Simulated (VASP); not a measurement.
# In (Im-3m) in VASP: relaxation of cell and atoms with LDA

Aim: the relaxation of cell and atoms of In with LDA.

Program: VASP 6.6.1. These are calculated values, not measurements. Logs are shortened: lines on timing, memory, paths and dates and some standing lists are left out, and cuts for length are marked.

## (1) The cell of the first run

Symmetry: Im-3m, No. 229, cubic system. Conventional cell: a = 2.738 Å, b = 2.738 Å, c = 2.738 Å, α = 90.00°, β = 90.00°, γ = 90.00°. Within 3.1 Å of In (site symmetry m-3m) lie 14 In at 2.37 to 2.74 Å.

This isn't the form of In at room conditions, which is tetragonal.

## (2) Relaxation of cell and atoms, LDA, target pressure 410 GPa, at which the enthalpy is minimised

File INCAR:

```
SYSTEM = In
PREC = Accurate
ENCUT = 600
EDIFF = 1E-6
ISMEAR = -1
SIGMA = 0.08
LREAL = .False.
LASPH = .True.
NELM = 60
ALGO = Normal
ISIF = 3
LWAVE = .False.
LCHARG = .False.
IBRION = 2
NSW = 32
EDIFFG = -0.005
PSTRESS = 4100.0
```

File KPOINTS:

```
regular mesh
0
Gamma
  20 20 20
  0 0 0
```

File POSCAR:

```
In
1.0
   -1.3690451103      1.3690451103      1.3690451103
    1.3690451103     -1.3690451103      1.3690451103
    1.3690451103      1.3690451103     -1.3690451103
In
1
Direct
    0.0000000000      0.0000000000      0.0000000000
```

Potentials or basis: VASP PAW LDA potentials, release 64 (In_d).

Launch:

```console
cat potpaw_LDA.64/In_d/POTCAR > POTCAR
mpirun -np 1 vasp_std > vasp.out
```

OUTCAR:

```text
SYSTEM = In
   PREC = Accurate
   ENCUT = 600
   EDIFF = 1E-6
   ISMEAR = -1
   LREAL = .False.
   LASPH = .True.
   NELM = 60
   ISIF = 3
   IBRION = 2
   NSW = 32
   EDIFFG = -0.005
   PSTRESS = 4100.0

 ion  position               nearest neighbor table
   1  0.000  0.000  0.000-

  LATTYP: Found a body centered cubic cell.
 ALAT       =     2.7380902206

  Lattice vectors:

 A1 = (  -1.3690451103,   1.3690451103,   1.3690451103)
 A2 = (   1.3690451103,  -1.3690451103,   1.3690451103)
 A3 = (   1.3690451103,   1.3690451103,  -1.3690451103)

Analysis of symmetry for initial positions (statically):
=====================================================================
 Subroutine PRICEL returns:
 Original cell was already a primitive cell.

 Routine SETGRP: Setting up the symmetry group for a
 body centered cubic supercell.

 Subroutine GETGRP returns: Found 48 space group operations
 (whereof 48 operations were pure point group operations)
 out of a pool of 48 trial point group operations.

The static configuration has the point symmetry O_h .

Analysis of symmetry for dynamics (positions and initial velocities):
=====================================================================
 Subroutine PRICEL returns:
 Original cell was already a primitive cell.

 Routine SETGRP: Setting up the symmetry group for a
 body centered cubic supercell.

 Subroutine GETGRP returns: Found 48 space group operations
 (whereof 48 operations were pure point group operations)
 out of a pool of 48 trial point group operations.

The dynamic configuration has the point symmetry O_h .

 Subroutine INISYM returns: Found 48 space group operations
 (whereof 48 operations are pure point group operations),
 and found     1 'primitive' translations

----------------------------------------------------------------------------------------

                                     Primitive cell

  volume of cell :      10.2639

  direct lattice vectors                    reciprocal lattice vectors
    -1.369045110  1.369045110  1.369045110     0.000000000  0.365218061  0.365218061
     1.369045110 -1.369045110  1.369045110     0.365218061  0.000000000  0.365218061
     1.369045110  1.369045110 -1.369045110     0.365218061  0.365218061  0.000000000

  length of vectors
     2.371255689  2.371255689  2.371255689     0.516496334  0.516496334  0.516496334

  position of ions in fractional coordinates (direct lattice)
     0.000000000  0.000000000  0.000000000

  ion indices of the primitive-cell ions
   primitive index   ion index
                 1           1

----------------------------------------------------------------------------------------

 KPOINTS: regular mesh

Automatic generation of k-mesh.
 Grid dimensions read from file:
 generate k-points for:   20   20   20

 Generating k-lattice:

  Cartesian coordinates                     Fractional coordinates (reciprocal lattice)
     0.000000000  0.018260903  0.018260903     0.050000000  0.000000000  0.000000000
     0.018260903  0.000000000  0.018260903     0.000000000  0.050000000  0.000000000
     0.018260903  0.018260903  0.000000000     0.000000000  0.000000000  0.050000000

  Length of vectors
     0.025824817  0.025824817  0.025824817

  Shift w.r.t. Gamma in fractional coordinates (k-lattice)
     0.000000000  0.000000000  0.000000000

 Subroutine IBZKPT returns following result:
 ===========================================

 Found    256 irreducible k-points:

 Following reciprocal coordinates:
            Coordinates               Weight
  0.000000  0.000000  0.000000      1.000000
  0.050000  0.000000  0.000000     12.000000
  0.100000  0.000000  0.000000     12.000000
  0.150000  0.000000  0.000000     12.000000
  0.200000  0.000000  0.000000     12.000000
  0.250000  0.000000  0.000000     12.000000
[... 16 lines left out ...]
  0.200000  0.100000  0.000000     48.000000
  0.250000  0.100000  0.000000     48.000000
 [... further k-points ...]
   k-points           NKPTS =    256   k-points in BZ     NKDIM =    256   number of bands    NBANDS=     10
   number of dos      NEDOS =    301   number of ions     NIONS =      1
   total plane-waves  NPLWV =   8000
   dimension x,y,z NGX =    20 NGY =   20 NGZ =   20
   dimension x,y,z NGXF=    40 NGYF=   40 NGZF=   40
   ions per type =               1
   NGX,Y,Z   is equivalent  to a cutoff of  14.02, 14.02, 14.02 a.u.
   NGXF,Y,Z  is equivalent  to a cutoff of  28.04, 28.04, 28.04 a.u.
 SYSTEM =  In
   PREC   = accura    normal or accurate (medium, high low for compatibility)
   ISTART =      0    job   : 0-new  1-cont  2-samecut
   ICHARG =      2    charge: 1-file 2-atom 10-const
   ISPIN  =      1    spin polarized calculation?
   LNONCOLLINEAR =      F non collinear calculations
   LSORBIT =      F    spin-orbit coupling
   LASPH  =      T    aspherical Exc in radial PAW
   ENCUT  =  600.0 eV  44.10 Ry    6.64 a.u.   4.74  4.74  4.74*2*pi/ulx,y,z
   NELM   =     60;   NELMIN=  2; NELMDL= -5     # of ELM steps
   EDIFF  = 0.1E-05   stopping-criterion for ELM
   LREAL  =      F    real-space projection
   EDIFFG = -.5E-02   stopping-criterion for IOM
   NSW    =     32    number of steps for IOM
   IBRION =      2    ionic relax: 0-MD 1-quasi-New 2-CG
   NFREE  =      1    steps in history (QN), initial steepest desc. (CG)
   ISIF   =      3    stress and relaxation
   ISYM   =      2    0-nonsym 1-usesym 2-fastsym
   POTIM  = 0.5000    time-step for ionic-motion
   TEBEG  =    0.0;   TEEND  =   0.0 temperature during run
   PSTRESS= 4100.0 pullay stress
   NELECT =      13.0000    total number of electrons
   NUPDOWN=      -1.0000    fix difference up-down
   EMIN   =  10.00;   EMAX   =-10.00  energy-range for DOS
   EFERMI =   0.00;   METHOD = LEGACY
   ISMEAR =    -1;   SIGMA  =   0.08  broadening in eV -4-tet -1-fermi 0-gaus
   EFERMI_NEDOS =   21; number of points for ismear=-14 and -15
   IALGO  =     38    algorithm
   IMIX   =      4    mixing-type and parameters
     AMIX     =   0.40;   BMIX     =  1.00
     AMIX_MAG =   1.60;   BMIX_MAG =  1.00
  volume/ion in A,a.u.               =      10.26        69.26
  Fermi-wavevector in a.u.,A,eV,Ry     =   1.771270  3.347216 42.686901  3.137399
  Thomas-Fermi vector in A             =   2.837895
   LORBIT       =      0    0 simple, 1 ext, 2 COOP (PROOUT), +10 PAW based schemes
   GGA     = CA    functional components
   LHFCALC =     F    Hartree Fock is set to
   AEXX    =    0.0000 exact exchange contribution
   IVDW    =     0    specifies the selected vdW correction
   LEPSILON=     F    determine dielectric tensor
   LRPA    =     F    only Hartree local field effects (RPA)
 conjugate gradient relaxation of ions
 non-spin polarized calculation
  energy-cutoff  :      600.00
  volume of cell :       10.26
 maximum number of plane-waves:       370
   NGX =  9   NGY =  9   NGZ =  9

--------------------------------------- Ionic step        1  -------------------------------------------

 number of electron      13.0000006 magnetization

 Free energy of the ion-electron system (eV)
  ---------------------------------------------------
  ext. energy  EPLUGINS =         0.00000000
  ---------------------------------------------------
  free energy    TOTEN  =         4.68094617 eV

  energy without entropy =        4.68746850  energy(sigma->0) =        4.68420733

------------------------ aborting loop because EDIFF is reached ----------------------------------------

  FORCE on cell =-STRESS in cart. coord.  units (eV):
  Direction    XX          YY          ZZ          XY          YZ          ZX
  --------------------------------------------------------------------------------------
  -------------------------------------------------------------------------------------
  Total       26.6059335     26.6059335     26.6059335     -0.0000000      0.0000000     -0.0000000
  in kB     4153.1327924   4153.1327924   4153.1327924     -0.0000000      0.0000000     -0.0000000
  external PRESSURE =      53.1327924 kB  Pullay stress =    4100.0000000 kB
[... 59 lines left out ...]
  enthalpy is  TOTEN    =        31.0420440174 eV   P V=       27.5808267048

--------------------------------------- Ionic step        3  -------------------------------------------

 number of electron      13.0000006 magnetization

 Free energy of the ion-electron system (eV)
  ---------------------------------------------------
  ext. energy  EPLUGINS =         0.00000000
  ---------------------------------------------------
  free energy    TOTEN  =         4.58383815 eV

  energy without entropy =        4.59037578  energy(sigma->0) =        4.58710697

 E-fermi :  26.0778     XC(G=0): -15.8281

 val. band max:       26.0598443163   @ k =  -0.3000  -0.4500   0.0500
 cond. band min:      26.1164952493   @ k =  -0.4500  -0.4500   0.3000
 fundamental gap:      0.0566509330
 Fermi energy:        26.0778078882

 k-point     1 :       0.0000    0.0000    0.0000
  band No.  band energies     occupation
      1       5.3617      2.00000
      2       6.3046      2.00000
      3       6.3046      2.00000
      4       6.3046      2.00000
      5       8.4409      2.00000
      6       8.4409      2.00000
      7      38.1822      0.00000
      8      38.1822      0.00000
      9      38.1822      0.00000
     10      49.0220      0.00000
[... 287 lines left out ...]
 k-point    24 :       0.2500    0.1000    0.0000
  band No.  band energies     occupation
      1       5.3739      2.00000
      2       5.6473      2.00000
      3       7.9267      2.00000
      4       8.0610      2.00000
      5       8.6183      2.00000
      6      11.3001      2.00000
      7      30.4995      0.00000
      8      34.4021      0.00000
      9      38.3696      0.00000
     10      41.6087      0.00000

 [... further k-points ...]

------------------------ aborting loop because EDIFF is reached ----------------------------------------

  FORCE on cell =-STRESS in cart. coord.  units (eV):
  Direction    XX          YY          ZZ          XY          YZ          ZX
  --------------------------------------------------------------------------------------
  -------------------------------------------------------------------------------------
  Total       26.3574325     26.3574325     26.3574325     -0.0000000      0.0000000     -0.0000000
  in kB     4099.2853723   4099.2853723   4099.2853723     -0.0000000      0.0000000     -0.0000000
  external PRESSURE =      -0.7146277 kB  Pullay stress =    4100.0000000 kB
[... 16 lines left out ...]
  FREE ENERGIE OF THE ION-ELECTRON SYSTEM (eV)
  ---------------------------------------------------
  free  energy   TOTEN  =         4.5838381534 eV

  energy  without entropy=        4.5903757827  energy(sigma->0) =        4.58710697

  enthalpy is  TOTEN    =        30.9458655292 eV   P V=       26.3620273759

 reached required accuracy - stopping structural energy minimisation
```

Run time: 96 s. Hardware: 1 thread of Oxide Virtual Turin-like, shared host; peak memory 0.12 GiB.

What came out:

| Quantity | Value |
| --- | --- |
| Free energy | 4.5838 eV |
| Relaxed volume | 10.30 Å³/atom |
| Relaxed cell | a = 2.374 Å, b = 2.374 Å, c = 2.374 Å, α = 109.47°, β = 109.47°, γ = 109.47° |
| Space group after relaxing (to 0.1 Å) | Im-3m (No. 229) |
| Energy change on relaxing (the run minimises the enthalpy) | -97.1 meV/atom |
| Ionic steps | 3 |
| Pressure after relaxing | 409.9 GPa |
| Band gap on the k mesh | zero (an odd number of electrons rules out a gap without spin polarisation) |

The path:
```
step  energy change (eV)  largest force (eV/Å)  pressure (GPa)  volume (Å³)
   1              0.0000                0.0000          415.31        10.26
   2             -1.2197                0.0000          347.37        10.78
   3             -0.0971                0.0000          409.93        10.30
```

Final structure:
```
In
1.0
    -1.37072    1.37072    1.37072
     1.37072   -1.37072    1.37072
     1.37072    1.37072   -1.37072
In
1
Direct
  0.00000 0.00000 0.00000
```

Caveat: the cell is relaxed towards a set pressure, so the run minimises the enthalpy, not the energy; spin-orbit coupling is left out, which moves the levels of the heavy elements.

The gap in the log of VASP goes by the Fermi energy; the results here count the filled bands.